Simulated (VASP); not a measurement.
Input of a VASP 6.6.1 run:

File INCAR:

```
ALGO = Normal
DIPOL = 0.5 0.5 0.500
EDIFF = 1E-7
EDIFFG = -0.01
ENCUT = 520
GGA = PS
IBRION = 2
IDIPOL = 3
ISIF = 2
ISMEAR = -1
LASPH = T
LCHARG = F
LDIPOL = T
LREAL = F
LWAVE = F
NELM = 100
NSW = 60
PREC = Accurate
SIGMA = 0.05
```

File KPOINTS:

```
k-points
0
Gamma
  14 14 1
```

File POSCAR:

```
Ir
1.0
    2.7088887786      0.0000000000      0.0000000000
   -1.3544443893      2.3459664983      0.0000000000
    0.0000000000      0.0000000000     24.8472000000
Ir
5
Direct
    0.8333333330      0.1666666670      0.3219679945
    0.1666666670      0.8333333330      0.4109839970
    0.5000000000      0.5000000000      0.5000000000
    0.8333333330      0.1666666670      0.5890160030
    0.1666666670      0.8333333330      0.6780320055
```

Potentials or basis: VASP PAW PBE potentials, release 64 (Ir).

The run is started by

```bash
$ cat potpaw_PBE.64/Ir/POTCAR > POTCAR
$ mpirun -np 1 vasp_std > vasp.out
```

Question: What does it give for the energy gained by relaxing?

Answer: 3.9 meV/atom.

Forces in eV/Å, atoms in the order of the input:
```
Ir   0.000  0.000 -0.006
Ir   0.000  0.000  0.007
Ir   0.000  0.000  0.000
Ir   0.000  0.000 -0.007
Ir   0.000  0.000  0.006
```

Caveat: the highest band is partly filled, so the run has too few bands; the PAW data sets were made with another functional, which shifts forces and pressure a little.

Time and hardware: the PBEsol relaxation behind this (5 atoms in its input) took 5.1 min of wall time on one MPI rank of Intel Xeon 6975P-C (Granite Rapids). The host was shared with other jobs.
